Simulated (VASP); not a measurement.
# BiTe (Fm-3m) in VASP: a series of runs

Runs on BiTe. Level: LDA. Tasks: single point.

Program: VASP 6.6.1. These are calculated values, not measurements. Logs are shortened: lines on timing, memory, paths and dates and some standing lists are left out, and cuts for length are marked.

## 1. The cell of the first run

Symmetry: Fm-3m, No. 225, cubic system. Conventional cell: a = 6.470 Å, b = 6.470 Å, c = 6.470 Å, α = 90.00°, β = 90.00°, γ = 90.00°. Bi (site symmetry m-3m) has 6 Te at 3.23 Å within 4.3 Å. Te (site symmetry m-3m) has 6 Bi at 3.23 Å within 4.3 Å.

## 2. Single point, LDA

INCAR

```
ALGO = Normal
EDIFF = 1E-6
ENCUT = 500
GGA = CA
GGA_COMPAT = False
ISIF = 2
ISMEAR = -1
LASPH = True
LCHARG = True
LELF = True
LREAL = False
LVHAR = True
LWAVE = False
NBANDS = 18
NELM = 120
PREC = Accurate
SIGMA = 0.15
```

KPOINTS

```
k-points
0
Gamma
  3 3 3
```

POSCAR

```
BiTe
1.0
    0.0000000000      3.2350000000      3.2350000000
    3.2350000000      0.0000000000      3.2350000000
    3.2350000000      3.2350000000      0.0000000000
Bi Te
1 1
Direct
    0.0000000000      0.0000000000      0.0000000000
    0.5000000000      0.5000000000      0.5000000000
```

Potentials or basis: VASP PAW LDA potentials, release 64 (Bi_d, Te).

On the command line:

```bash
> cat potpaw_LDA.64/Bi_d/POTCAR potpaw_LDA.64/Te/POTCAR > POTCAR
> mpirun -np 1 vasp_std > vasp.out
```

OUTCAR:

```text
EDIFF = 1E-6
   ENCUT = 500
   GGA = CA
   ISIF = 2
   ISMEAR = -1
   LASPH = True
   LREAL = False
   NELM = 120
   PREC = Accurate

 ion  position               nearest neighbor table
   1  0.000  0.000  0.000-   2 3.23   2 3.23   2 3.23   2 3.23   2 3.23   2 3.23
   2  0.500  0.500  0.500-   1 3.23   1 3.23   1 3.23   1 3.23   1 3.23   1 3.23

  LATTYP: Found a face centered cubic cell.
 ALAT       =     6.4700000000

  Lattice vectors:

 A1 = (   0.0000000000,   3.2350000000,   3.2350000000)
 A2 = (   3.2350000000,   0.0000000000,   3.2350000000)
 A3 = (   3.2350000000,   3.2350000000,   0.0000000000)

Analysis of symmetry for initial positions (statically):
=====================================================================
 Subroutine PRICEL returns:
 Original cell was already a primitive cell.

 Routine SETGRP: Setting up the symmetry group for a
 face centered cubic supercell.

 Subroutine GETGRP returns: Found 48 space group operations
 (whereof 48 operations were pure point group operations)
 out of a pool of 48 trial point group operations.

The static configuration has the point symmetry O_h .

Analysis of symmetry for dynamics (positions and initial velocities):
=====================================================================
 Subroutine PRICEL returns:
 Original cell was already a primitive cell.

 Routine SETGRP: Setting up the symmetry group for a
 face centered cubic supercell.

 Subroutine GETGRP returns: Found 48 space group operations
 (whereof 48 operations were pure point group operations)
 out of a pool of 48 trial point group operations.

The dynamic configuration has the point symmetry O_h .

 Subroutine INISYM returns: Found 48 space group operations
 (whereof 48 operations are pure point group operations),
 and found     1 'primitive' translations

----------------------------------------------------------------------------------------

                                     Primitive cell

  volume of cell :      67.7100

  direct lattice vectors                    reciprocal lattice vectors
     0.000000000  3.235000000  3.235000000    -0.154559505  0.154559505  0.154559505
     3.235000000  0.000000000  3.235000000     0.154559505 -0.154559505  0.154559505
     3.235000000  3.235000000  0.000000000     0.154559505  0.154559505 -0.154559505

  length of vectors
     4.574980874  4.574980874  4.574980874     0.267704916  0.267704916  0.267704916

  position of ions in fractional coordinates (direct lattice)
     0.000000000  0.000000000  0.000000000
     0.500000000  0.500000000  0.500000000

  ion indices of the primitive-cell ions
   primitive index   ion index
                 1           1
                 2           2

----------------------------------------------------------------------------------------

 KPOINTS: k-points

Automatic generation of k-mesh.
 Grid dimensions read from file:
 generate k-points for:    3    3    3

 Generating k-lattice:

  Cartesian coordinates                     Fractional coordinates (reciprocal lattice)
    -0.051519835  0.051519835  0.051519835     0.333333333  0.000000000  0.000000000
     0.051519835 -0.051519835  0.051519835     0.000000000  0.333333333  0.000000000
     0.051519835  0.051519835 -0.051519835     0.000000000  0.000000000  0.333333333

  Length of vectors
     0.089234972  0.089234972  0.089234972

  Shift w.r.t. Gamma in fractional coordinates (k-lattice)
     0.000000000  0.000000000  0.000000000

 Subroutine IBZKPT returns following result:
 ===========================================

 Found      4 irreducible k-points:

 Following reciprocal coordinates:
            Coordinates               Weight
  0.000000  0.000000  0.000000      1.000000
  0.333333  0.000000  0.000000      8.000000
  0.333333  0.333333  0.000000      6.000000
 -0.333333  0.333333  0.000000     12.000000
   k-points           NKPTS =      4   k-points in BZ     NKDIM =      4   number of bands    NBANDS=     18
   number of dos      NEDOS =    301   number of ions     NIONS =      2
   total plane-waves  NPLWV =  46656
   dimension x,y,z NGX =    36 NGY =   36 NGZ =   36
   dimension x,y,z NGXF=    72 NGYF=   72 NGZF=   72
   ions per type =               1   1
   NGX,Y,Z   is equivalent  to a cutoff of  13.08, 13.08, 13.08 a.u.
   NGXF,Y,Z  is equivalent  to a cutoff of  26.16, 26.16, 26.16 a.u.
 SYSTEM =  unknown system
   PREC   = accura    normal or accurate (medium, high low for compatibility)
   ISTART =      0    job   : 0-new  1-cont  2-samecut
   ICHARG =      2    charge: 1-file 2-atom 10-const
   ISPIN  =      1    spin polarized calculation?
   LNONCOLLINEAR =      F non collinear calculations
   LSORBIT =      F    spin-orbit coupling
   LASPH  =      T    aspherical Exc in radial PAW
   ENCUT  =  500.0 eV  36.75 Ry    6.06 a.u.   8.34  8.34  8.34*2*pi/ulx,y,z
   NELM   =    120;   NELMIN=  2; NELMDL= -5     # of ELM steps
   EDIFF  = 0.1E-05   stopping-criterion for ELM
   LREAL  =      F    real-space projection
   EDIFFG = 0.1E-04   stopping-criterion for IOM
   NSW    =      0    number of steps for IOM
   IBRION =     -1    ionic relax: 0-MD 1-quasi-New 2-CG
   NFREE  =      0    steps in history (QN), initial steepest desc. (CG)
   ISIF   =      2    stress and relaxation
   ISYM   =      2    0-nonsym 1-usesym 2-fastsym
   POTIM  = 0.5000    time-step for ionic-motion
   TEBEG  =    0.0;   TEEND  =   0.0 temperature during run
   PSTRESS=    0.0 pullay stress
   NELECT =      21.0000    total number of electrons
   NUPDOWN=      -1.0000    fix difference up-down
   EMIN   =  10.00;   EMAX   =-10.00  energy-range for DOS
   EFERMI =   0.00;   METHOD = LEGACY
   ISMEAR =    -1;   SIGMA  =   0.15  broadening in eV -4-tet -1-fermi 0-gaus
   EFERMI_NEDOS =   21; number of points for ismear=-14 and -15
   IALGO  =     38    algorithm
   IMIX   =      4    mixing-type and parameters
     AMIX     =   0.40;   BMIX     =  1.00
     AMIX_MAG =   1.60;   BMIX_MAG =  1.00
  volume/ion in A,a.u.               =      33.86       228.46
  Fermi-wavevector in a.u.,A,eV,Ry     =   1.108146  2.094092 16.707785  1.227988
  Thomas-Fermi vector in A             =   2.244669
   LORBIT       =      0    0 simple, 1 ext, 2 COOP (PROOUT), +10 PAW based schemes
   GGA     = CA    functional components
   LHFCALC =     F    Hartree Fock is set to
   AEXX    =    0.0000 exact exchange contribution
   IVDW    =     0    specifies the selected vdW correction
   LEPSILON=     F    determine dielectric tensor
   LRPA    =     F    only Hartree local field effects (RPA)
 non-spin polarized calculation
  energy-cutoff  :      500.00
  volume of cell :       67.71
 maximum number of plane-waves:      1759
 NGX is ok and might be reduce to    36

 number of electron      21.0000001 magnetization

 Free energy of the ion-electron system (eV)
  ---------------------------------------------------
  ext. energy  EPLUGINS =         0.00000000
  ---------------------------------------------------
  free energy    TOTEN  =        -8.47075771 eV

  energy without entropy =       -8.29881432  energy(sigma->0) =       -8.38478602

 E-fermi :   6.4199     XC(G=0):  -9.6850

 val. band max:        6.2435880620   @ k =   0.3333   0.0000   0.0000
 cond. band min:       6.4432322501   @ k =   0.3333   0.0000   0.0000
 fundamental gap:      0.1996441882
 Fermi energy:         6.4199331702

 k-point     1 :       0.0000    0.0000    0.0000
  band No.  band energies     occupation
      1     -16.6997      2.00000
      2     -16.6997      2.00000
      3     -16.6900      2.00000
      4     -16.6900      2.00000
      5     -16.6900      2.00000
      6      -7.1110      2.00000
[... 10 lines left out ...]
     17      12.4846      0.00000
     18      12.9263      0.00000

 k-point     2 :       0.3333    0.0000    0.0000
  band No.  band energies     occupation
      1     -16.7027      2.00000
      2     -16.7027      2.00000
      3     -16.6886      2.00000
      4     -16.6852      2.00000
      5     -16.6852      2.00000
      6      -6.1445      2.00000
[... 10 lines left out ...]
     17      15.8158      0.00000
     18      16.9036      0.00000

 k-point     3 :       0.3333    0.3333    0.0000
  band No.  band energies     occupation
      1     -16.7100      2.00000
      2     -16.6963      2.00000
      3     -16.6926      2.00000
      4     -16.6822      2.00000
      5     -16.6822      2.00000
      6      -5.9532      2.00000
[... 10 lines left out ...]
     17      15.1096      0.00000
     18      15.1096      0.00000

 k-point     4 :      -0.3333    0.3333    0.0000
  band No.  band energies     occupation
      1     -16.7080      2.00000
      2     -16.7002      2.00000
      3     -16.6877      2.00000
      4     -16.6836      2.00000
      5     -16.6820      2.00000
      6      -4.8995      2.00000
[... 10 lines left out ...]
     17      15.4193      0.00000
     18      18.2457      0.00000

------------------------ aborting loop because EDIFF is reached ----------------------------------------

  FORCE on cell =-STRESS in cart. coord.  units (eV):
  Direction    XX          YY          ZZ          XY          YZ          ZX
  --------------------------------------------------------------------------------------
  -------------------------------------------------------------------------------------
  Total       -1.0860598     -1.0860598     -1.0860598     -0.0000000      0.0000000     -0.0000000
  in kB      -25.6987180    -25.6987180    -25.6987180     -0.0000000      0.0000000     -0.0000000
  external PRESSURE =     -25.6987180 kB  Pullay stress =       0.0000000 kB

 VOLUME and BASIS-vectors are now :
 -----------------------------------------------------------------------------
  energy-cutoff  :      500.00
  volume of cell :       67.71
      direct lattice vectors                 reciprocal lattice vectors
     0.000000000  3.235000000  3.235000000    -0.154559505  0.154559505  0.154559505
     3.235000000  0.000000000  3.235000000     0.154559505 -0.154559505  0.154559505
     3.235000000  3.235000000  0.000000000     0.154559505  0.154559505 -0.154559505

 POSITION                                       TOTAL-FORCE (eV/Angst)
 -----------------------------------------------------------------------------------
      0.00000      0.00000      0.00000        -0.000000     -0.000000     -0.000000
      3.23500      3.23500      3.23500         0.000000      0.000000      0.000000
 -----------------------------------------------------------------------------------
    total drift:                               -0.000000      0.000000      0.000000

  FREE ENERGIE OF THE ION-ELECTRON SYSTEM (eV)
  ---------------------------------------------------
  free  energy   TOTEN  =        -8.4707577127 eV

  energy  without entropy=       -8.2988143178  energy(sigma->0) =       -8.38478602
```

It took 4.4 s on 1 thread of Intel Xeon (Emerald Rapids), shared host; peak memory 0.17 GiB.

What came out:

* Free energy: -8.4708 eV
* Pressure: -2.6 GPa
* Band gap on the k mesh: zero (an odd number of electrons rules out a gap without spin polarisation)

Caveat: the k points lie up to 0.56 Å⁻¹ apart, too coarse for converged energies and pressures of a metal; spin-orbit coupling is left out, which moves the levels of the heavy elements; an odd number of electrons without spin polarisation forces a metal; a magnetic or distorted state may lie lower.

## 3. Single point, LDA

INCAR

```
SYSTEM = BiTe
PREC = Accurate
ENCUT = 500
EDIFF = 1E-6
ISMEAR = -1
SIGMA = 0.15
LREAL = .FALSE.
LASPH = .TRUE.
NELM = 120
ALGO = Normal
ISIF = 2
LWAVE = .FALSE.
LCHARG = .FALSE.
GGA = CA
NBANDS = 18
GGA_COMPAT = .FALSE.
```

KPOINTS

```
regular mesh
0
G
  4 4 4
  0 0 0
```

POSCAR is that of step 2.

Potentials or basis: VASP PAW LDA potentials, release 64 (Bi_d, Te).

On the command line:

```bash
> cat potpaw_LDA.64/Bi_d/POTCAR potpaw_LDA.64/Te/POTCAR > POTCAR
> mpirun -np 1 vasp_std > vasp.out
```

Run time: 9.5 s. Hardware: 1 thread of Intel Xeon 8481C, shared host; peak memory 0.17 GiB.

Results (log left out):

| Property | Result |
| --- | --- |
| Free energy | -8.5805 eV |
| Pressure | -2.6 GPa |
| Band gap on the k mesh | zero (an odd number of electrons rules out a gap without spin polarisation) |

Levels at points of the mesh, in eV from the Fermi level:
```
           k point  band 8  band 9  band 10  band 11  band 12  band 13
(0.00, 0.00, 0.00)   -2.52   -2.52    -2.52     2.13     2.13     2.13
(0.50, 0.00, 0.00)   -1.88   -1.88    -1.58    -0.86    -0.63    -0.63
(0.50, 0.50, 0.00)   -5.64   -3.99    -3.99     2.24     3.56     3.56
```

Caveat: the k points lie up to 0.42 Å⁻¹ apart, too coarse for converged energies and pressures of a metal; spin-orbit coupling is left out, which moves the levels of the heavy elements; an odd number of electrons without spin polarisation forces a metal; a magnetic or distorted state may lie lower.

## 4. Single point, LDA

INCAR

```
SYSTEM = BiTe
ALGO = Normal
EDIFF = 1E-6
ENCUT = 500
GGA = CA
GGA_COMPAT = .False.
ISIF = 2
ISMEAR = -1
LASPH = .True.
LCHARG = .False.
LREAL = .False.
LWAVE = .False.
NBANDS = 18
NELM = 120
PREC = Accurate
SIGMA = 0.15
```

KPOINTS

```
k-points
0
Gamma
  6 6 6
  0 0 0
```

POSCAR is that of step 3.

On the command line:

```bash
> cat potpaw_LDA.64/Bi_d/POTCAR potpaw_LDA.64/Te/POTCAR > POTCAR
> mpirun -np 1 vasp_std > vasp.out
```

Run time: 8.2 s. Hardware: 1 thread of Intel Xeon 8481C, shared host; peak memory 0.18 GiB.

Results (log left out):

```
Free energy            : -8.5404 eV
Pressure               : -2.6 GPa
Band gap on the k mesh : zero (an odd number of electrons rules out a gap without spin polarisation)
```

Levels at points of the mesh, in eV from the Fermi level:
```
           k point  band 7  band 8  band 9  band 10  band 11  band 12  band 13  band 14
(0.00, 0.00, 0.00)   -8.14   -2.49   -2.49    -2.49     2.15     2.15     2.15     4.72
(0.50, 0.00, 0.00)  -11.23   -1.85   -1.85    -1.55    -0.83    -0.60    -0.60     7.30
(0.50, 0.50, 0.00)   -9.94   -5.61   -3.96    -3.96     2.27     3.58     3.58     4.94
```

Caveat: spin-orbit coupling is left out, which moves the levels of the heavy elements; an odd number of electrons without spin polarisation forces a metal; a magnetic or distorted state may lie lower.

## 5. Single point, LDA

INCAR

```
PREC = Accurate ; ENCUT = 500
EDIFF = 1E-6 ; ISMEAR = -1
SIGMA = 0.15 ; LREAL = F
LASPH = T ; NELM = 120
ALGO = Normal ; ISIF = 2
LWAVE = F ; LCHARG = T
LELF = T ; LVHAR = T
NBANDS = 18 ; GGA_COMPAT = F
```

KPOINTS

```
regular mesh
0
Gamma
  5 5 5
```

POSCAR is that of step 4.

Potentials or basis: VASP PAW LDA potentials, release 64 (Bi_d, Te).

On the command line:

```bash
> cat potpaw_LDA.64/Bi_d/POTCAR potpaw_LDA.64/Te/POTCAR > POTCAR
> mpirun -np 1 vasp_std > vasp.out
```

OUTCAR:

```text
PREC = Accurate
   ENCUT = 500
   EDIFF = 1E-6
   ISMEAR = -1
   LREAL = F
   LASPH = T
   NELM = 120
   ISIF = 2

 ion  position               nearest neighbor table
   1  0.000  0.000  0.000-   2 3.23   2 3.23   2 3.23   2 3.23   2 3.23   2 3.23
   2  0.500  0.500  0.500-   1 3.23   1 3.23   1 3.23   1 3.23   1 3.23   1 3.23

  LATTYP: Found a face centered cubic cell.
 ALAT       =     6.4700000000

  Lattice vectors:

[... 379 lines left out ...]

------------------------ aborting loop because EDIFF is reached ----------------------------------------

  FORCE on cell =-STRESS in cart. coord.  units (eV):
  Direction    XX          YY          ZZ          XY          YZ          ZX
  --------------------------------------------------------------------------------------
  -------------------------------------------------------------------------------------
  Total       -1.1695506     -1.1695506     -1.1695506      0.0000000      0.0000000      0.0000000
  in kB      -27.6743060    -27.6743060    -27.6743060      0.0000000      0.0000000      0.0000000
  external PRESSURE =     -27.6743060 kB  Pullay stress =       0.0000000 kB

 VOLUME and BASIS-vectors are now :
 -----------------------------------------------------------------------------
  energy-cutoff  :      500.00
  volume of cell :       67.71
      direct lattice vectors                 reciprocal lattice vectors
     0.000000000  3.235000000  3.235000000    -0.154559505  0.154559505  0.154559505
     3.235000000  0.000000000  3.235000000     0.154559505 -0.154559505  0.154559505
     3.235000000  3.235000000  0.000000000     0.154559505  0.154559505 -0.154559505

 POSITION                                       TOTAL-FORCE (eV/Angst)
 -----------------------------------------------------------------------------------
      0.00000      0.00000      0.00000        -0.000000      0.000000     -0.000000
      3.23500      3.23500      3.23500         0.000000     -0.000000      0.000000
 -----------------------------------------------------------------------------------
    total drift:                               -0.000000      0.000000      0.000000

  FREE ENERGIE OF THE ION-ELECTRON SYSTEM (eV)
  ---------------------------------------------------
  free  energy   TOTEN  =        -8.5420751581 eV

  energy  without entropy=       -8.4429932525  energy(sigma->0) =       -8.49253421
```

OSZICAR:

```text
N       E                     dE             d eps       ncg     rms          rms(c)
DAV:   1     0.159628148694E+03    0.15963E+03   -0.93390E+03   360   0.109E+03
DAV:   2     0.363864941465E+01   -0.15599E+03   -0.15183E+03   392   0.305E+02
DAV:   3    -0.823069362202E+01   -0.11869E+02   -0.11772E+02   452   0.881E+01
DAV:   4    -0.855877329233E+01   -0.32808E+00   -0.32779E+00   422   0.159E+01
DAV:   5    -0.857411994648E+01   -0.15347E-01   -0.15346E-01   502   0.323E+00    0.595E+00
DAV:   6    -0.854404476081E+01    0.30075E-01   -0.79954E-02   496   0.182E+00    0.373E+00
DAV:   7    -0.854261856273E+01    0.14262E-02   -0.20499E-02   414   0.778E-01    0.541E-01
DAV:   8    -0.854204939963E+01    0.56916E-03   -0.35257E-03   468   0.415E-01    0.811E-02
DAV:   9    -0.854207434233E+01   -0.24943E-04   -0.34912E-04   400   0.104E-01    0.390E-02
DAV:  10    -0.854207554278E+01   -0.12004E-05   -0.15847E-05   460   0.230E-02    0.275E-02
DAV:  11    -0.854207515806E+01    0.38472E-06   -0.49594E-06   380   0.121E-02
   1 F= -.85420752E+01 E0= -.84925342E+01  d E =-.990819E-01
```

It took 12 s on 1 thread of Intel Xeon 8481C, shared host; peak memory 0.17 GiB.

Results:

```yaml
Free_energy: -8.5421 eV
Pressure: -2.8 GPa
Band_gap_on_the_k_mesh: zero (an odd number of electrons rules out a gap without spin polarisation)
```

Levels at points of the mesh, in eV from the Fermi level:
```
           k point  band 6  band 7  band 8  band 9  band 10  band 11  band 12  band 13  band 14  band 15
(0.00, 0.00, 0.00)  -13.57   -8.21   -2.57   -2.57    -2.57     2.08     2.08     2.08     4.64     4.64
```

Caveat: spin-orbit coupling is left out, which moves the levels of the heavy elements; an odd number of electrons without spin polarisation forces a metal; a magnetic or distorted state may lie lower.

## 6. The runs side by side

| k mesh | gap on the mesh (eV) | pressure (GPa) |
| --- | --- | --- |
| 3 × 3 × 3 | none | -2.6 |
| 4 × 4 × 4 | none | -2.6 |
| 6 × 6 × 6 | none | -2.6 |
| 5 × 5 × 5 | none | -2.8 |

Alike in all rows: task single point; level LDA; potentials or basis VASP PAW LDA potentials, release 64 (Bi_d, Te); no spin polarisation; cell as given; cutoff (eV) 500; smearing fermi-dirac 0.15 eV.

Caveats: some runs use coarse meshes; spin-orbit coupling is left out, which moves the levels of the heavy elements; an odd number of electrons without spin polarisation forces a metal; a magnetic or distorted state may lie lower.

Total energies depend on the potentials used, so only differences within one code and one set of settings carry meaning.

The gap in the log of VASP goes by the Fermi energy; the results here count the filled bands.